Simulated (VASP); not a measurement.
# Sn3S5 (Cmmm) in VASP: single point with PBE

Aim: the single point of Sn3S5 with PBE.

All numbers are computed with VASP 6.6.1; they aren't measurements. Logs are shortened: lines on timing, memory, paths and dates and some standing lists are left out, and cuts for length are marked.

### Step 1. The cell of the first run

The structure is orthorhombic, space group Cmmm (No. 65). Conventional cell: a = 6.196 Å, b = 11.249 Å, c = 5.689 Å, α = 90.00°, β = 90.00°, γ = 90.00°. Within 3.8 Å of Sn (site symmetry 2mm) lie 4 Sn at 2.91 to 3.28 Å and 6 S at 2.99 to 3.20 Å. Within 4.1 Å of Sn (site symmetry mmm) lie 10 S at 3.10 to 3.70 Å and 4 Sn at 3.28 Å. S (site symmetry 2) has 1 S at 2.01 Å within 2.7 Å. Within 4.1 Å of S (site symmetry mmm) lie 6 Sn at 3.10 to 3.20 Å and 8 S at 3.70 Å.

The cell was generated, and may not be a known phase.

### Step 2. Single point, PBE

Contents of INCAR:

```
SYSTEM = Sn3S5
PREC     = Accurate       ! precision mode
ENCUT    = 500            ! plane-wave cutoff, eV
EDIFF    = 1E-6           ! SCF threshold, eV
ISMEAR   = 0              ! smearing method
SIGMA    = 0.2            ! smearing width, eV
LREAL    = .False.        ! projectors in reciprocal space
LASPH    = .True.         ! aspherical terms in the spheres
NELM     = 120            ! most SCF steps
ALGO     = Normal         ! electronic algorithm
ISIF     = 2              ! what is computed and relaxed
LWAVE    = .False.        ! write WAVECAR
LCHARG   = .True.         ! write CHGCAR
GGA      = PE             ! functional
LELF     = .True.         ! ELF
LVHAR    = .True.       
NBANDS   = 46             ! bands
GGA_COMPAT= .False.
```

Contents of KPOINTS:

```
Automatic mesh
0
Gamma
  3 3 3
  0 0 0
```

Contents of POSCAR:

```
Sn3S5
1.0
    3.0980694229     -5.6244604307      0.0000000000
    3.0980694229      5.6244604307      0.0000000000
    0.0000000000      0.0000000000      5.6893871323
Sn S
3 5
Direct
    0.7351451704      0.7351451704      0.0000000000
    0.2648548296      0.2648548296      0.0000000000
    0.0000000000      0.0000000000      0.5000000000
    0.0000000000      0.5000000000      0.1763869430
    0.5000000000      0.0000000000      0.8236130570
    0.0000000000      0.5000000000      0.8236130570
    0.5000000000      0.0000000000      0.1763869430
    0.5000000000      0.5000000000      0.5000000000
```

Potentials or basis: VASP PAW PBE potentials, release 64 (Sn_d, S).

Run with:

```
cat potpaw_PBE.64/Sn_d/POTCAR potpaw_PBE.64/S/POTCAR > POTCAR
mpirun -np 1 vasp_std > vasp.out
```

OUTCAR:

```text
SYSTEM = Sn3S5
   PREC = Accurate
   ENCUT = 500
   EDIFF = 1E-6
   ISMEAR = 0
   LREAL = .False.
   LASPH = .True.
   NELM = 120
   ISIF = 2
   GGA = PE

 ion  position               nearest neighbor table
   1  0.735  0.735  0.000-   2 2.91   4 2.99   5 2.99   6 2.99   7 2.99   8 3.20   8 3.20   2 3.28
                             3 3.28   3 3.28
   2  0.265  0.265  0.000-   1 2.91   4 2.99   5 2.99   6 2.99   7 2.99   8 3.20   8 3.20   1 3.28
                             3 3.28   3 3.28
   3  0.000  0.000  0.500-   8 3.10   8 3.10   1 3.28   1 3.28   2 3.28   2 3.28
   4  0.000  0.500  0.176-   6 2.01   2 2.99   1 2.99
   5  0.500  0.000  0.824-   7 2.01   2 2.99   1 2.99
   6  0.000  0.500  0.824-   4 2.01   2 2.99   1 2.99
   7  0.500  0.000  0.176-   5 2.01   2 2.99   1 2.99
   8  0.500  0.500  0.500-   3 3.10   3 3.10   1 3.20   1 3.20   2 3.20   2 3.20

  LATTYP: Found a base centered orthorhombic cell.
 ALAT       =     6.1961388458
 B/A-ratio  =     1.8154726905
 C/A-ratio  =     0.9182149196

  Lattice vectors:

 A1 = (   3.0980694229,  -5.6244604307,   0.0000000000)
 A2 = (   3.0980694229,   5.6244604307,   0.0000000000)
 A3 = (   0.0000000000,   0.0000000000,   5.6893871323)

Analysis of symmetry for initial positions (statically):
=====================================================================
 Subroutine PRICEL returns:
 Original cell was already a primitive cell.

 Routine SETGRP: Setting up the symmetry group for a
 base centered orthorhombic supercell.

 Subroutine GETGRP returns: Found  8 space group operations
 (whereof  8 operations were pure point group operations)
 out of a pool of  8 trial point group operations.

The static configuration has the point symmetry D_2h.

Analysis of symmetry for dynamics (positions and initial velocities):
=====================================================================
 Subroutine PRICEL returns:
 Original cell was already a primitive cell.

 Routine SETGRP: Setting up the symmetry group for a
 base centered orthorhombic supercell.

 Subroutine GETGRP returns: Found  8 space group operations
 (whereof  8 operations were pure point group operations)
 out of a pool of  8 trial point group operations.

The dynamic configuration has the point symmetry D_2h.

 Subroutine INISYM returns: Found  8 space group operations
 (whereof  8 operations are pure point group operations),
 and found     1 'primitive' translations

----------------------------------------------------------------------------------------

                                     Primitive cell

  volume of cell :     198.2748

  direct lattice vectors                    reciprocal lattice vectors
     3.098069423 -5.624460431  0.000000000     0.161390831 -0.088897416  0.000000000
     3.098069423  5.624460431  0.000000000     0.161390831  0.088897416  0.000000000
     0.000000000  0.000000000  5.689387132     0.000000000  0.000000000  0.175765856

  length of vectors
     6.421260724  6.421260724  5.689387132     0.184254582  0.184254582  0.175765856

  position of ions in fractional coordinates (direct lattice)
     0.735145170  0.735145170  0.000000000
     0.264854830  0.264854830  0.000000000
     0.000000000  0.000000000  0.500000000
     0.000000000  0.500000000  0.176386943
     0.500000000  0.000000000  0.823613057
     0.000000000  0.500000000  0.823613057
     0.500000000  0.000000000  0.176386943
     0.500000000  0.500000000  0.500000000

  ion indices of the primitive-cell ions
   primitive index   ion index
                 1           1
                 2           2
                 3           3
                 4           4
                 5           5
                 6           6
                 7           7
                 8           8

----------------------------------------------------------------------------------------

 KPOINTS: Automatic mesh

Automatic generation of k-mesh.
 Grid dimensions read from file:
 generate k-points for:    3    3    3

 Generating k-lattice:

  Cartesian coordinates                     Fractional coordinates (reciprocal lattice)
     0.053796944 -0.029632472  0.000000000     0.333333333  0.000000000  0.000000000
     0.053796944  0.029632472  0.000000000     0.000000000  0.333333333  0.000000000
     0.000000000  0.000000000  0.058588619     0.000000000  0.000000000  0.333333333

  Length of vectors
     0.061418194  0.061418194  0.058588619

  Shift w.r.t. Gamma in fractional coordinates (k-lattice)
     0.000000000  0.000000000  0.000000000

 Subroutine IBZKPT returns following result:
 ===========================================

 Found      8 irreducible k-points:

 Following reciprocal coordinates:
            Coordinates               Weight
  0.000000  0.000000  0.000000      1.000000
  0.333333 -0.000000  0.000000      4.000000
  0.333333  0.333333  0.000000      2.000000
 -0.333333  0.333333  0.000000      2.000000
  0.000000  0.000000  0.333333      2.000000
  0.333333 -0.000000  0.333333      8.000000
  0.333333  0.333333  0.333333      4.000000
 -0.333333  0.333333  0.333333      4.000000
   k-points           NKPTS =      8   k-points in BZ     NKDIM =      8   number of bands    NBANDS=     46
   number of dos      NEDOS =    301   number of ions     NIONS =      8
   total plane-waves  NPLWV =  96768
   dimension x,y,z NGX =    48 NGY =   48 NGZ =   42
   dimension x,y,z NGXF=    96 NGYF=   96 NGZF=   84
   ions per type =               3   5
   NGX,Y,Z   is equivalent  to a cutoff of  12.43, 12.43, 12.27 a.u.
   NGXF,Y,Z  is equivalent  to a cutoff of  24.85, 24.85, 24.55 a.u.
 SYSTEM =  Sn3S5
   PREC   = accura    normal or accurate (medium, high low for compatibility)
   ISTART =      0    job   : 0-new  1-cont  2-samecut
   ICHARG =      2    charge: 1-file 2-atom 10-const
   ISPIN  =      1    spin polarized calculation?
   LNONCOLLINEAR =      F non collinear calculations
   LSORBIT =      F    spin-orbit coupling
   LASPH  =      T    aspherical Exc in radial PAW
   ENCUT  =  500.0 eV  36.75 Ry    6.06 a.u.  11.71 11.71 10.37*2*pi/ulx,y,z
   NELM   =    120;   NELMIN=  2; NELMDL= -5     # of ELM steps
   EDIFF  = 0.1E-05   stopping-criterion for ELM
   LREAL  =      F    real-space projection
   EDIFFG = 0.1E-04   stopping-criterion for IOM
   NSW    =      0    number of steps for IOM
   IBRION =     -1    ionic relax: 0-MD 1-quasi-New 2-CG
   NFREE  =      0    steps in history (QN), initial steepest desc. (CG)
   ISIF   =      2    stress and relaxation
   ISYM   =      2    0-nonsym 1-usesym 2-fastsym
   POTIM  = 0.5000    time-step for ionic-motion
   TEBEG  =    0.0;   TEEND  =   0.0 temperature during run
   PSTRESS=    0.0 pullay stress
   NELECT =      72.0000    total number of electrons
   NUPDOWN=      -1.0000    fix difference up-down
   EMIN   =  10.00;   EMAX   =-10.00  energy-range for DOS
   EFERMI =   0.00;   METHOD = LEGACY
   ISMEAR =     0;   SIGMA  =   0.20  broadening in eV -4-tet -1-fermi 0-gaus
   EFERMI_NEDOS =   21; number of points for ismear=-14 and -15
   IALGO  =     38    algorithm
   IMIX   =      4    mixing-type and parameters
     AMIX     =   0.40;   BMIX     =  1.00
     AMIX_MAG =   1.60;   BMIX_MAG =  1.00
  volume/ion in A,a.u.               =      24.78       167.25
  Fermi-wavevector in a.u.,A,eV,Ry     =   1.167965  2.207134 18.560282  1.364142
  Thomas-Fermi vector in A             =   2.304458
   LORBIT       =      0    0 simple, 1 ext, 2 COOP (PROOUT), +10 PAW based schemes
   GGA     = PE    functional components
   LHFCALC =     F    Hartree Fock is set to
   AEXX    =    0.0000 exact exchange contribution
   IVDW    =     0    specifies the selected vdW correction
   LEPSILON=     F    determine dielectric tensor
   LRPA    =     F    only Hartree local field effects (RPA)
 non-spin polarized calculation
 Gauss-broadening in eV      SIGMA  =   0.20
  energy-cutoff  :      500.00
  volume of cell :      198.27
 maximum number of plane-waves:      5049
   NGX = 23   NGY = 23   NGZ = 21

 number of electron      71.9999992 magnetization

 Free energy of the ion-electron system (eV)
  ---------------------------------------------------
  ext. energy  EPLUGINS =         0.00000000
  ---------------------------------------------------
  free energy    TOTEN  =       -30.70903988 eV

  energy without entropy =      -30.59738086  energy(sigma->0) =      -30.65321037

 E-fermi :   5.5035     XC(G=0):  -9.5029

 val. band max:        5.4907542888   @ k =   0.3333   0.3333   0.0000
 cond. band min:       5.5238528693   @ k =   0.3333   0.3333   0.3333
 fundamental gap:      0.0330985805
 Fermi energy:         5.5035019722

 k-point     1 :       0.0000    0.0000    0.0000
  band No.  band energies     occupation
      1     -16.6727      2.00000
      2     -16.6371      2.00000
      3     -16.6106      2.00000
      4     -16.5368      2.00000
      5     -16.5200      2.00000
      6     -16.3830      2.00000
[... 38 lines left out ...]
     45       9.9209      0.00000
     46      11.2811      0.00000

 k-point     2 :       0.3333   -0.0000    0.0000
  band No.  band energies     occupation
      1     -16.6723      2.00000
      2     -16.6371      2.00000
      3     -16.6106      2.00000
      4     -16.5381      2.00000
      5     -16.5174      2.00000
      6     -16.3314      2.00000
[... 38 lines left out ...]
     45       9.7612      0.00000
     46      10.3000      0.00000

 k-point     3 :       0.3333    0.3333    0.0000
  band No.  band energies     occupation
      1     -16.6722      2.00000
      2     -16.6370      2.00000
      3     -16.6107      2.00000
      4     -16.5382      2.00000
      5     -16.5174      2.00000
      6     -16.3285      2.00000
[... 234 lines left out ...]
     45       9.6493      0.00000
     46       9.7619      0.00000

 k-point     8 :      -0.3333    0.3333    0.3333
  band No.  band energies     occupation
      1     -16.6720      2.00000
      2     -16.6375      2.00000
      3     -16.6100      2.00000
      4     -16.5425      2.00000
      5     -16.5252      2.00000
      6     -16.3842      2.00000
[... 38 lines left out ...]
     45       9.6928      0.00000
     46      10.3150      0.00000

------------------------ aborting loop because EDIFF is reached ----------------------------------------

  FORCE on cell =-STRESS in cart. coord.  units (eV):
  Direction    XX          YY          ZZ          XY          YZ          ZX
  --------------------------------------------------------------------------------------
  -------------------------------------------------------------------------------------
  Total       -0.0993721      0.2962442     -0.7764858      0.0000000      0.0000000      0.0000000
  in kB       -0.8029851      2.3938279     -6.2744637      0.0000000      0.0000000      0.0000000
  external PRESSURE =      -1.5612070 kB  Pullay stress =       0.0000000 kB

 VOLUME and BASIS-vectors are now :
 -----------------------------------------------------------------------------
  energy-cutoff  :      500.00
  volume of cell :      198.27
      direct lattice vectors                 reciprocal lattice vectors
     3.098069423 -5.624460431  0.000000000     0.161390831 -0.088897416  0.000000000
     3.098069423  5.624460431  0.000000000     0.161390831  0.088897416  0.000000000
     0.000000000  0.000000000  5.689387132     0.000000000  0.000000000  0.175765856

 POSITION                                       TOTAL-FORCE (eV/Angst)
 -----------------------------------------------------------------------------------
      4.55506      0.00000      0.00000        -0.043153     -0.000000      0.000000
      1.64108      0.00000      0.00000         0.043153     -0.000000      0.000000
      0.00000      0.00000      2.84469         0.000000     -0.000000      0.000000
      1.54903      2.81223      1.00353        -0.000000     -0.000000     -0.157442
      1.54903     -2.81223      4.68585         0.000000      0.000000      0.157442
      1.54903      2.81223      4.68585         0.000000      0.000000      0.157442
      1.54903     -2.81223      1.00353        -0.000000     -0.000000     -0.157442
      3.09807      0.00000      2.84469         0.000000      0.000000      0.000000
 -----------------------------------------------------------------------------------
    total drift:                                0.000000      0.000000     -0.000000

  FREE ENERGIE OF THE ION-ELECTRON SYSTEM (eV)
  ---------------------------------------------------
  free  energy   TOTEN  =       -30.7090398848 eV

  energy  without entropy=      -30.5973808641  energy(sigma->0) =      -30.65321037
```

Wall time 84 s (1 thread of Intel Xeon 8481C, shared host); peak memory 0.31 GiB.

What came out:

| Item | Value |
| --- | --- |
| Free energy | -30.7090 eV |
| Pressure | -0.2 GPa |
| Largest force | 0.157 eV/Å |
| Band gap on the k mesh | zero (bands 36 and 37 overlap by 0.58 eV) |

Forces in eV/Å, atoms in the order of the input:
```
Sn  -0.043  0.000  0.000
Sn   0.043  0.000  0.000
Sn   0.000  0.000  0.000
S    0.000  0.000 -0.157
S    0.000  0.000  0.157
S    0.000  0.000  0.157
S    0.000  0.000 -0.157
S    0.000  0.000  0.000
```

Levels at points of the mesh, in eV from the Fermi level:
| k point | band 34 | band 35 | band 36 | band 37 | band 38 | band 39 |
| --- | --- | --- | --- | --- | --- | --- |
| (0.00, 0.00, 0.00) | -1.61 | -1.20 | -1.07 | -0.56 | 0.79 | 1.46 |

Caveat: the k points lie up to 0.39 Å⁻¹ apart, too coarse for converged energies and pressures of a metal; semilocal functionals underestimate gaps, and a narrow one can read as zero; spin-orbit coupling is left out, which moves the levels of the heavy elements.

The gap in the log of VASP goes by the Fermi energy; the results here count the filled bands.